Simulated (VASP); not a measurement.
# TiCo3 (Pm-3m) in VASP: further runs, part 2 of 2

VASP 6.6.1. Earlier steps stand in the parts before.

### Step 3. Single point, PBEsol (11.66 Å³/atom)

This run uses another cell than the first one, of 11.66 Å³/atom.

Input file INCAR:

```
SYSTEM = TiCo3
PREC = Accurate
ENCUT = 520
EDIFF = 1E-6
ISMEAR = 0
SIGMA = 0.15
LREAL = .FALSE.
LASPH = .TRUE.
NELM = 60
ALGO = Normal
ISIF = 2
LWAVE = .FALSE.
LCHARG = .TRUE.
GGA = PS
LELF = .TRUE.
LVHAR = .TRUE.
NBANDS = 28
```

Input file KPOINTS:

```
Automatic mesh
0
G
  12 12 12
  0 0 0
```

Input file POSCAR:

```
TiCo3
1.0
    3.6000000000      0.0000000000      0.0000000000
    0.0000000000      3.6000000000      0.0000000000
    0.0000000000      0.0000000000      3.6000000000
Ti Co
1 3
Direct
    0.0000000000      0.0000000000      0.0000000000
    0.0000000000      0.5000000000      0.5000000000
    0.5000000000      0.0000000000      0.5000000000
    0.5000000000      0.5000000000      0.0000000000
```

Potentials or basis: VASP PAW PBE potentials, release 64 (Ti_sv, Co).

Launch:

```
$ cat potpaw_PBE.64/Ti_sv/POTCAR potpaw_PBE.64/Co/POTCAR > POTCAR
$ mpirun -np 1 vasp_std > vasp.out
```

OUTCAR:

```text
SYSTEM = TiCo3
   PREC = Accurate
   ENCUT = 520
   EDIFF = 1E-6
   ISMEAR = 0
   LREAL = .FALSE.
   LASPH = .TRUE.
   NELM = 60
   ISIF = 2
   GGA = PS

 ion  position               nearest neighbor table
   1  0.000  0.000  0.000-   2 2.55   3 2.55   4 2.55   2 2.55   3 2.55   2 2.55   4 2.55   2 2.55
                             3 2.55   4 2.55   3 2.55   4 2.55
   2  0.000  0.500  0.500-   1 2.55   3 2.55   4 2.55   1 2.55   4 2.55   1 2.55   3 2.55   1 2.55
                             3 2.55   4 2.55   4 2.55   3 2.55
   3  0.500  0.000  0.500-   1 2.55   2 2.55   4 2.55   1 2.55   4 2.55   2 2.55   4 2.55   4 2.55
                             1 2.55   2 2.55   1 2.55   2 2.55
   4  0.500  0.500  0.000-   1 2.55   2 2.55   3 2.55   2 2.55   3 2.55   1 2.55   3 2.55   3 2.55
[... 949 lines left out ...]
  Total       -3.8913278     -3.8913278     -3.8913278     -0.0000000     -0.0000000      0.0000000
  in kB     -133.6290533   -133.6290533   -133.6290533     -0.0000000     -0.0000000      0.0000000
  external PRESSURE =    -133.6290533 kB  Pullay stress =       0.0000000 kB

 VOLUME and BASIS-vectors are now :
 -----------------------------------------------------------------------------
  energy-cutoff  :      520.00
  volume of cell :       46.66
      direct lattice vectors                 reciprocal lattice vectors
     3.600000000  0.000000000  0.000000000     0.277777778  0.000000000  0.000000000
     0.000000000  3.600000000  0.000000000     0.000000000  0.277777778  0.000000000
     0.000000000  0.000000000  3.600000000     0.000000000  0.000000000  0.277777778

 POSITION                                       TOTAL-FORCE (eV/Angst)
 -----------------------------------------------------------------------------------
      0.00000      0.00000      0.00000         0.000000      0.000000      0.000000
      0.00000      1.80000      1.80000         0.000000      0.000000      0.000000
      1.80000      0.00000      1.80000         0.000000      0.000000      0.000000
      1.80000      1.80000      0.00000         0.000000      0.000000      0.000000
 -----------------------------------------------------------------------------------
    total drift:                                0.000000      0.000000      0.000000

  FREE ENERGIE OF THE ION-ELECTRON SYSTEM (eV)
  ---------------------------------------------------
  free  energy   TOTEN  =       -32.6136822594 eV

  energy  without entropy=      -32.5448024369  energy(sigma->0) =      -32.57924235
```

OSZICAR:

```text
N       E                     dE             d eps       ncg     rms          rms(c)
DAV:   1     0.314486658540E+03    0.31449E+03   -0.17616E+04  4712   0.183E+03
DAV:   2    -0.133703916837E+02   -0.32786E+03   -0.31685E+03  4716   0.406E+02
DAV:   3    -0.373844249305E+02   -0.24014E+02   -0.22927E+02  6180   0.128E+02
DAV:   4    -0.383835653125E+02   -0.99914E+00   -0.99310E+00  5796   0.234E+01
DAV:   5    -0.384100308353E+02   -0.26466E-01   -0.26460E-01  5616   0.362E+00    0.228E+01
DAV:   6    -0.393576184480E+02   -0.94759E+00   -0.58928E+01  4864   0.993E+01    0.222E+01
DAV:   7    -0.334607637086E+02    0.58969E+01   -0.42798E+01  5728   0.617E+01    0.105E+01
DAV:   8    -0.327017503234E+02    0.75901E+00   -0.33580E+00  6956   0.208E+01    0.283E+00
DAV:   9    -0.326303107700E+02    0.71440E-01   -0.17408E-01  5728   0.430E+00    0.201E+00
DAV:  10    -0.326233493420E+02    0.69614E-02   -0.28740E-01  5364   0.511E+00    0.933E-01
DAV:  11    -0.326168061896E+02    0.65432E-02   -0.22808E-02  5428   0.164E+00    0.495E-01
DAV:  12    -0.326151305211E+02    0.16757E-02   -0.20915E-03  5880   0.410E-01    0.300E-01
DAV:  13    -0.326136580052E+02    0.14725E-02   -0.49386E-03  5296   0.693E-01    0.239E-02
DAV:  14    -0.326136838549E+02   -0.25850E-04   -0.29279E-04  4812   0.164E-01    0.258E-02
DAV:  15    -0.326136851248E+02   -0.12699E-05   -0.79903E-06  6384   0.247E-02    0.204E-02
DAV:  16    -0.326136823035E+02    0.28213E-05   -0.13160E-05  5656   0.383E-02    0.395E-03
DAV:  17    -0.326136822594E+02    0.44061E-07   -0.83997E-07  2588   0.748E-03
   1 F= -.32613682E+02 E0= -.32579242E+02  d E =-.688798E-01
```

stdout:

```text
POSCAR found type information on POSCAR TiCo
 POSCAR found :  2 types and       4 ions
 scaLAPACK will be used
 -----------------------------------------------------------------------------
|                                                                             |
|                                                                             |
|     You enforced a specific xc type in the INCAR file but a different       |
|     I HOPE YOU KNOW WHAT YOU ARE DOING!                                     |
|                                                                             |
 -----------------------------------------------------------------------------

 LDA part: xc-table for (Slater+PW92), standard interpolation
 POSCAR, INCAR and KPOINTS ok, starting setup
 FFT: planning ... GRIDC
 FFT: planning ... GRID_SOFT
 FFT: planning ... GRID
 WAVECAR not read
 entering main loop
```

Wall time 2.3 min (1 thread of Intel Xeon Platinum 8259CL at 2.50GHz (Skylake/Cascade Lake), shared host); peak memory 0.23 GiB.

What came out:

| Item | Value |
| --- | --- |
| Free energy | -32.6137 eV |
| Pressure | -13.4 GPa |
| Band gap on the k mesh | zero (an odd number of electrons rules out a gap without spin polarisation) |

Levels at points of the mesh, in eV from the Fermi level:
```
           k point  band 17  band 18  band 19  band 20  band 21  band 22  band 23  band 24
(0.00, 0.00, 0.00)     0.44     0.67     0.67     0.67     2.48     2.48     3.27     3.27
(0.50, 0.00, 0.00)    -0.54    -0.54    -0.46     0.10     0.67     1.19     1.19     1.89
(0.50, 0.50, 0.00)    -0.83    -0.75    -0.75    -0.35    -0.33     1.68     1.68     2.08
(0.50, 0.50, 0.50)     0.02     0.47     0.47     0.47     0.79     0.79     0.79     2.12
```

Caveat: the cell stands under tension; the PAW data sets were made with another functional, which shifts forces and pressure a little; the run has no spin polarisation.

### Step 4. Single point, PBEsol (12.35 Å³/atom)

This run uses another cell than the first one, of 12.35 Å³/atom.

Input file INCAR:

```
SYSTEM = TiCo3
ALGO = Fast ; EDIFF = 1E-6
ENCUT = 520 ; GGA = PS
ISIF = 2 ; ISMEAR = 0
LASPH = .TRUE. ; LCHARG = .FALSE.
LREAL = .FALSE. ; LWAVE = .FALSE.
NBANDS = 28 ; NELM = 60
PREC = Accurate ; SIGMA = 0.15
```

Input file KPOINTS:

```
k-points
0
G
  12 12 12
  0 0 0
```

Input file POSCAR:

```
TiCo3
1.0
    3.6693350640      0.0000000000      0.0000000000
    0.0000000000      3.6693350640      0.0000000000
    0.0000000000      0.0000000000      3.6693350640
Ti Co
1 3
Direct
    0.0000000000      0.0000000000      0.0000000000
    0.0000000000      0.5000000000      0.5000000000
    0.5000000000      0.0000000000      0.5000000000
    0.5000000000      0.5000000000      0.0000000000
```

Potentials or basis: VASP PAW PBE potentials, release 64 (Ti_sv, Co).

Launch:

```
$ cat potpaw_PBE.64/Ti_sv/POTCAR potpaw_PBE.64/Co/POTCAR > POTCAR
$ mpirun -np 1 vasp_std > vasp.out
```

OUTCAR:

```text
SYSTEM = TiCo3
   EDIFF = 1E-6
   ENCUT = 520
   GGA = PS
   ISIF = 2
   ISMEAR = 0
   LASPH = .TRUE.
   LREAL = .FALSE.
   NELM = 60
   PREC = Accurate

 ion  position               nearest neighbor table
   1  0.000  0.000  0.000-   2 2.59   3 2.59   4 2.59   2 2.59   3 2.59   2 2.59   4 2.59   2 2.59
                             3 2.59   4 2.59   3 2.59   4 2.59
   2  0.000  0.500  0.500-   1 2.59   3 2.59   4 2.59   1 2.59   4 2.59   1 2.59   3 2.59   1 2.59
                             3 2.59   4 2.59   4 2.59   3 2.59
[... 951 lines left out ...]
  --------------------------------------------------------------------------------------
  -------------------------------------------------------------------------------------
  Total       -6.8371336     -6.8371336     -6.8371336     -0.0000000     -0.0000000     -0.0000000
  in kB     -221.7290176   -221.7290176   -221.7290176     -0.0000000     -0.0000000     -0.0000000
  external PRESSURE =    -221.7290176 kB  Pullay stress =       0.0000000 kB

 VOLUME and BASIS-vectors are now :
 -----------------------------------------------------------------------------
  energy-cutoff  :      520.00
  volume of cell :       49.40
      direct lattice vectors                 reciprocal lattice vectors
     3.669335064  0.000000000  0.000000000     0.272528941  0.000000000  0.000000000
     0.000000000  3.669335064  0.000000000     0.000000000  0.272528941  0.000000000
     0.000000000  0.000000000  3.669335064     0.000000000  0.000000000  0.272528941

 POSITION                                       TOTAL-FORCE (eV/Angst)
 -----------------------------------------------------------------------------------
      0.00000      0.00000      0.00000         0.000000      0.000000      0.000000
      0.00000      1.83467      1.83467         0.000000      0.000000      0.000000
      1.83467      0.00000      1.83467         0.000000      0.000000      0.000000
      1.83467      1.83467      0.00000         0.000000      0.000000      0.000000
 -----------------------------------------------------------------------------------
    total drift:                                0.000000      0.000000      0.000000

  FREE ENERGIE OF THE ION-ELECTRON SYSTEM (eV)
  ---------------------------------------------------
  free  energy   TOTEN  =       -32.3053931276 eV

  energy  without entropy=      -32.2309020308  energy(sigma->0) =      -32.26814758
```

Run time: 3.1 min. Hardware: 1 thread of Intel Xeon Platinum 8259CL at 2.50GHz (Skylake/Cascade Lake), shared host; peak memory 0.22 GiB.

What came out:

```yaml
Free_energy: -32.3054 eV
Pressure: -22.2 GPa
Band_gap_on_the_k_mesh: zero (an odd number of electrons rules out a gap without spin polarisation)
```

Caveat: the cell stands under tension; the PAW data sets were made with another functional, which shifts forces and pressure a little; the run has no spin polarisation. Spin polarisation is off, so any magnetic state and its effect on volume and gap are missing.

### Step 5. The runs side by side

```csv
cell,gap on the mesh (eV),pressure (GPa)
"a = 3.528 Å, 4 atoms",none,-0.9
"a = 3.600 Å, 4 atoms",none,-13.4
"a = 3.669 Å, 4 atoms",none,-22.2
```

Alike in all rows: task single point; level PBEsol; potentials or basis VASP PAW PBE potentials, release 64 (Ti_sv, Co); no spin polarisation; k mesh 12 × 12 × 12; cutoff (eV) 520; smearing gaussian 0.15 eV.

Caveats: the PAW data sets were made with another functional, which shifts forces and pressure a little; the run has no spin polarisation; the cell stands under tension (at least some runs).

Absolute energies hang on the potentials; compare differences alone.
